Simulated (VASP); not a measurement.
# Na (Fd-3m) in VASP: a series of runs, part 2 of 2

VASP 6.6.1. The steps go on from the part before.

### 4 Single point, LDA (43.37 Å³/atom)

This run uses another cell than the first one, of 43.37 Å³/atom.

INCAR reads:

```
PREC = Accurate ; ENCUT = 520
EDIFF = 1E-7 ; ISMEAR = -1
SIGMA = 0.08 ; LREAL = F
LASPH = T ; NELM = 80
ALGO = Normal ; ISIF = 2
LWAVE = F ; LCHARG = T
LELF = T ; LVHAR = T
NBANDS = 14
```

KPOINTS reads:

```
Automatic mesh
0
Gamma
  10 10 10
```

POSCAR reads:

```
Na
1.0
    0.0000000000      3.5133762020      3.5133762020
    3.5133762020      0.0000000000      3.5133762020
    3.5133762020      3.5133762020      0.0000000000
Na
2
Direct
   -0.1250000000     -0.1250000000     -0.1250000000
    0.1250000000      0.1250000000      0.1250000000
```

Potentials or basis: VASP PAW LDA potentials, release 64 (Na_pv).

The run is started by

```
> cat potpaw_LDA.64/Na_pv/POTCAR > POTCAR
> mpirun -np 1 vasp_std > vasp.out
```

OUTCAR:

```text
PREC = Accurate
   ENCUT = 520
   EDIFF = 1E-7
   ISMEAR = -1
   LREAL = F
   LASPH = T
   NELM = 80
   ISIF = 2

 ion  position               nearest neighbor table
   1  0.875  0.875  0.875-
   2  0.125  0.125  0.125-

  LATTYP: Found a face centered cubic cell.
 ALAT       =     7.0267524040

  Lattice vectors:

 A1 = (   0.0000000000,   3.5133762020,   3.5133762020)
 A2 = (   3.5133762020,   0.0000000000,   3.5133762020)
 A3 = (   3.5133762020,   3.5133762020,   0.0000000000)

Analysis of symmetry for initial positions (statically):
=====================================================================
 Subroutine PRICEL returns:
 Original cell was already a primitive cell.

 Routine SETGRP: Setting up the symmetry group for a
 face centered cubic supercell.

 Subroutine GETGRP returns: Found 48 space group operations
 (whereof 12 operations were pure point group operations)
 out of a pool of 48 trial point group operations.

The static configuration has the point symmetry D_3d.
 The point group associated with its full space group is O_h .

Analysis of symmetry for dynamics (positions and initial velocities):
=====================================================================
 Subroutine PRICEL returns:
 Original cell was already a primitive cell.

 Routine SETGRP: Setting up the symmetry group for a
 face centered cubic supercell.

 Subroutine GETGRP returns: Found 48 space group operations
 (whereof 12 operations were pure point group operations)
 out of a pool of 48 trial point group operations.

The dynamic configuration has the point symmetry D_3d.
 The point group associated with its full space group is O_h .

 Subroutine INISYM returns: Found 48 space group operations
 (whereof 12 operations are pure point group operations),
 and found     1 'primitive' translations

----------------------------------------------------------------------------------------

                                     Primitive cell

  volume of cell :      86.7369

  direct lattice vectors                    reciprocal lattice vectors
     0.000000000  3.513376202  3.513376202    -0.142313254  0.142313254  0.142313254
     3.513376202  0.000000000  3.513376202     0.142313254 -0.142313254  0.142313254
     3.513376202  3.513376202  0.000000000     0.142313254  0.142313254 -0.142313254

  length of vectors
     4.968664275  4.968664275  4.968664275     0.246493787  0.246493787  0.246493787

  position of ions in fractional coordinates (direct lattice)
     0.875000000  0.875000000  0.875000000
     0.125000000  0.125000000  0.125000000

  ion indices of the primitive-cell ions
   primitive index   ion index
                 1           1
                 2           2

----------------------------------------------------------------------------------------

 KPOINTS: Automatic mesh

Automatic generation of k-mesh.
 Grid dimensions read from file:
 generate k-points for:   10   10   10

 Generating k-lattice:

  Cartesian coordinates                     Fractional coordinates (reciprocal lattice)
    -0.014231325  0.014231325  0.014231325     0.100000000  0.000000000  0.000000000
     0.014231325 -0.014231325  0.014231325     0.000000000  0.100000000  0.000000000
     0.014231325  0.014231325 -0.014231325     0.000000000  0.000000000  0.100000000

  Length of vectors
[... 38 lines left out ...]
   number of dos      NEDOS =    301   number of ions     NIONS =      2
   total plane-waves  NPLWV =  64000
   dimension x,y,z NGX =    40 NGY =   40 NGZ =   40
   dimension x,y,z NGXF=    80 NGYF=   80 NGZF=   80
   ions per type =               2
   NGX,Y,Z   is equivalent  to a cutoff of  13.38, 13.38, 13.38 a.u.
   NGXF,Y,Z  is equivalent  to a cutoff of  26.77, 26.77, 26.77 a.u.
 SYSTEM =  unknown system
   PREC   = accura    normal or accurate (medium, high low for compatibility)
   ISTART =      0    job   : 0-new  1-cont  2-samecut
   ICHARG =      2    charge: 1-file 2-atom 10-const
   ISPIN  =      1    spin polarized calculation?
   LNONCOLLINEAR =      F non collinear calculations
   LSORBIT =      F    spin-orbit coupling
   LASPH  =      T    aspherical Exc in radial PAW
   ENCUT  =  520.0 eV  38.22 Ry    6.18 a.u.   9.24  9.24  9.24*2*pi/ulx,y,z
   NELM   =     80;   NELMIN=  2; NELMDL= -5     # of ELM steps
   EDIFF  = 0.1E-06   stopping-criterion for ELM
   LREAL  =      F    real-space projection
   EDIFFG = 0.1E-05   stopping-criterion for IOM
   NSW    =      0    number of steps for IOM
   IBRION =     -1    ionic relax: 0-MD 1-quasi-New 2-CG
   NFREE  =      0    steps in history (QN), initial steepest desc. (CG)
   ISIF   =      2    stress and relaxation
   ISYM   =      2    0-nonsym 1-usesym 2-fastsym
   POTIM  = 0.5000    time-step for ionic-motion
   TEBEG  =    0.0;   TEEND  =   0.0 temperature during run
   PSTRESS=    0.0 pullay stress
   NELECT =      14.0000    total number of electrons
   NUPDOWN=      -1.0000    fix difference up-down
   EMIN   =  10.00;   EMAX   =-10.00  energy-range for DOS
   EFERMI =   0.00;   METHOD = LEGACY
   ISMEAR =    -1;   SIGMA  =   0.08  broadening in eV -4-tet -1-fermi 0-gaus
   EFERMI_NEDOS =   21; number of points for ismear=-14 and -15
   IALGO  =     38    algorithm
   IMIX   =      4    mixing-type and parameters
     AMIX     =   0.40;   BMIX     =  1.00
     AMIX_MAG =   1.60;   BMIX_MAG =  1.00
  volume/ion in A,a.u.               =      43.37       292.66
  Fermi-wavevector in a.u.,A,eV,Ry     =   0.891353  1.684412 10.809957  0.794509
  Thomas-Fermi vector in A             =   2.013162
   LORBIT       =      0    0 simple, 1 ext, 2 COOP (PROOUT), +10 PAW based schemes
   GGA     = CA    functional components
   LHFCALC =     F    Hartree Fock is set to
   AEXX    =    0.0000 exact exchange contribution
   IVDW    =     0    specifies the selected vdW correction
   LEPSILON=     F    determine dielectric tensor
   LRPA    =     F    only Hartree local field effects (RPA)
 non-spin polarized calculation
  energy-cutoff  :      520.00
  volume of cell :       86.74
 maximum number of plane-waves:      2355
 NGX is ok and might be reduce to    40

 number of electron      14.0000004 magnetization

 Free energy of the ion-electron system (eV)
  ---------------------------------------------------
  ext. energy  EPLUGINS =         0.00000000
  ---------------------------------------------------
  free energy    TOTEN  =        -2.19876702 eV

  energy without entropy =       -2.17848372  energy(sigma->0) =       -2.18862537

 E-fermi :  -0.2391     XC(G=0):  -6.2314

 val. band max:       -0.2532369617   @ k =  -0.3000   0.4000   0.1000
 cond. band min:      -0.2110438316   @ k =  -0.4000   0.2000   0.0000
 fundamental gap:      0.0421931301
 Fermi energy:        -0.2390997787

 k-point     1 :       0.0000    0.0000    0.0000
  band No.  band energies     occupation
      1     -25.6805      2.00000
      2     -25.6805      2.00000
      3     -25.6805      2.00000
      4     -25.6128      2.00000
      5     -25.6128      2.00000
      6     -25.6128      2.00000
      7      -3.2150      2.00000
      8       5.0054      0.00000
      9       5.0054      0.00000
     10       5.0054      0.00000
     11       5.3107      0.00000
     12       5.3107      0.00000
     13       5.3107      0.00000
     14       7.4826      0.00000
[... 377 lines left out ...]
      1     -25.6936      2.00000
      2     -25.6930      2.00000
      3     -25.6633      2.00000
      4     -25.6320      2.00000
      5     -25.6010      2.00000
      6     -25.6005      2.00000
      7      -1.6475      2.00000
      8       1.7550      0.00000
      9       2.0518      0.00000
     10       2.7808      0.00000
     11       3.4994      0.00000
     12       4.3200      0.00000
     13       8.2408      0.00000
     14       8.9372      0.00000

 [... further k-points ...]

------------------------ aborting loop because EDIFF is reached ----------------------------------------

  FORCE on cell =-STRESS in cart. coord.  units (eV):
  Direction    XX          YY          ZZ          XY          YZ          ZX
  --------------------------------------------------------------------------------------
  -------------------------------------------------------------------------------------
  Total        0.2531776      0.2531776      0.2531776      0.0000000      0.0000000      0.0000000
  in kB        4.6766176      4.6766176      4.6766176      0.0000000      0.0000000      0.0000000
  external PRESSURE =       4.6766176 kB  Pullay stress =       0.0000000 kB

 VOLUME and BASIS-vectors are now :
 -----------------------------------------------------------------------------
  energy-cutoff  :      520.00
  volume of cell :       86.74
      direct lattice vectors                 reciprocal lattice vectors
     0.000000000  3.513376202  3.513376202    -0.142313254  0.142313254  0.142313254
     3.513376202  0.000000000  3.513376202     0.142313254 -0.142313254  0.142313254
     3.513376202  3.513376202  0.000000000     0.142313254  0.142313254 -0.142313254

 POSITION                                       TOTAL-FORCE (eV/Angst)
 -----------------------------------------------------------------------------------
      6.14841      6.14841      6.14841         0.000000     -0.000000      0.000000
      0.87834      0.87834      0.87834        -0.000000      0.000000     -0.000000
 -----------------------------------------------------------------------------------
    total drift:                                0.000000      0.000000     -0.000000

  FREE ENERGIE OF THE ION-ELECTRON SYSTEM (eV)
  ---------------------------------------------------
  free  energy   TOTEN  =        -2.1987670203 eV

  energy  without entropy=       -2.1784837160  energy(sigma->0) =       -2.18862537
```

OSZICAR:

```text
N       E                     dE             d eps       ncg     rms          rms(c)
DAV:   1     0.950143023573E+02    0.95014E+02   -0.75406E+03  1316   0.903E+02
DAV:   2     0.129018177372E+01   -0.93724E+02   -0.92928E+02  1382   0.260E+02
DAV:   3    -0.215310535365E+01   -0.34433E+01   -0.34386E+01  1688   0.587E+01
DAV:   4    -0.220306686931E+01   -0.49962E-01   -0.49959E-01  1418   0.748E+00
DAV:   5    -0.220423977512E+01   -0.11729E-02   -0.11729E-02  1724   0.117E+00    0.224E-01
DAV:   6    -0.220090597985E+01    0.33338E-02   -0.15614E-03  1832   0.490E-01    0.137E-01
DAV:   7    -0.219879908569E+01    0.21069E-02   -0.21126E-03  1818   0.437E-01    0.240E-02
DAV:   8    -0.219876666791E+01    0.32418E-04   -0.26832E-04  1670   0.243E-01    0.388E-03
DAV:   9    -0.219876674703E+01   -0.79119E-07   -0.37195E-06  1644   0.227E-02    0.209E-03
DAV:  10    -0.219876701807E+01   -0.27104E-06   -0.29928E-07  1562   0.376E-03    0.318E-04
DAV:  11    -0.219876702027E+01   -0.21992E-08   -0.96881E-09   904   0.149E-03
   1 F= -.21987670E+01 E0= -.21886254E+01  d E =-.202833E-01
```

stdout:

```text
POSCAR found type information on POSCAR Na
 POSCAR found :  1 types and       2 ions
 scaLAPACK will be used
 LDA part: xc-table for (Slater(with rela. corr.)+CA(PZ))
 , standard interpolation
 POSCAR, INCAR and KPOINTS ok, starting setup
 FFT: planning ... GRIDC
 FFT: planning ... GRID_SOFT
 FFT: planning ... GRID
 WAVECAR not read
 entering main loop
```

It took 38 s on 1 thread of Intel Xeon Platinum 8275CL at 3.00GHz (Skylake/Cascade Lake), shared host; peak memory 0.2 GiB.

What came out:

```
Free energy            : -2.1988 eV
Pressure               : 0.5 GPa
Band gap on the k mesh : zero (bands 7 and 8 overlap by 0.91 eV)
```

Levels at points of the mesh, in eV from the Fermi level:
```csv
k point,band 5,band 6,band 7,band 8,band 9,band 10
"(0.00, 0.00, 0.00)",-25.37,-25.37,-2.98,5.24,5.24,5.24
"(0.50, 0.00, 0.00)",-25.37,-25.37,-0.89,-0.44,4.46,4.46
"(0.50, 0.50, 0.00)",-25.36,-25.36,0.06,0.06,2.73,2.73
```

### 5 Single point, LDA (43.37 Å³/atom)

This run uses another cell than the first one, of 43.37 Å³/atom.

INCAR reads:

```
PREC = Accurate
ENCUT = 520
EDIFF = 1E-6
ISMEAR = -1
SIGMA = 0.08
LREAL = F
LASPH = T
NELM = 80
ALGO = Normal
ISIF = 2
LWAVE = F
LCHARG = F
GGA = CA
NBANDS = 14
```

KPOINTS is that of step 4.

POSCAR is that of step 4.

The run is started by

```
> cat potpaw_LDA.64/Na_pv/POTCAR > POTCAR
> mpirun -np 1 vasp_std > vasp.out
```

It took 35 s on 1 thread of Intel Xeon Platinum 8275CL at 3.00GHz (Skylake/Cascade Lake), shared host; peak memory 0.2 GiB.

The run converged. Its results:

- Free energy: -2.1988 eV
- Pressure: 0.5 GPa
- Band gap on the k mesh: zero (bands 7 and 8 overlap by 0.91 eV)

Levels at points of the mesh, in eV from the Fermi level:
```
           k point  band 3  band 4  band 5  band 6  band 7  band 8  band 9  band 10  band 11  band 12
(0.00, 0.00, 0.00)  -25.44  -25.37  -25.37  -25.37   -2.98    5.24    5.24     5.24     5.55     5.55
(0.50, 0.00, 0.00)  -25.44  -25.38  -25.37  -25.37   -0.89   -0.44    4.46     4.46     5.12     5.12
(0.50, 0.50, 0.00)  -25.41  -25.41  -25.36  -25.36    0.06    0.06    2.73     2.73     3.40     3.40
```

### 6 Summary

| cell | gap on the mesh (eV) | pressure (GPa) |
| --- | --- | --- |
| a = 4.569 Å, angles 60.0°, 2 atoms | none | 2.4 |
| a = 4.777 Å, angles 60.0°, 2 atoms | none | 1.2 |
| a = 4.969 Å, angles 60.0°, 2 atoms | none | 0.5 |

Alike in all rows: task single point; level LDA; potentials or basis VASP PAW LDA potentials, release 64 (Na_pv); no spin polarisation; k mesh 10 × 10 × 10; cutoff (eV) 520; smearing fermi-dirac 0.08 eV.

Absolute energies hang on the potentials; compare differences alone.

The gap in the log of VASP goes by the Fermi energy; the results here count the filled bands.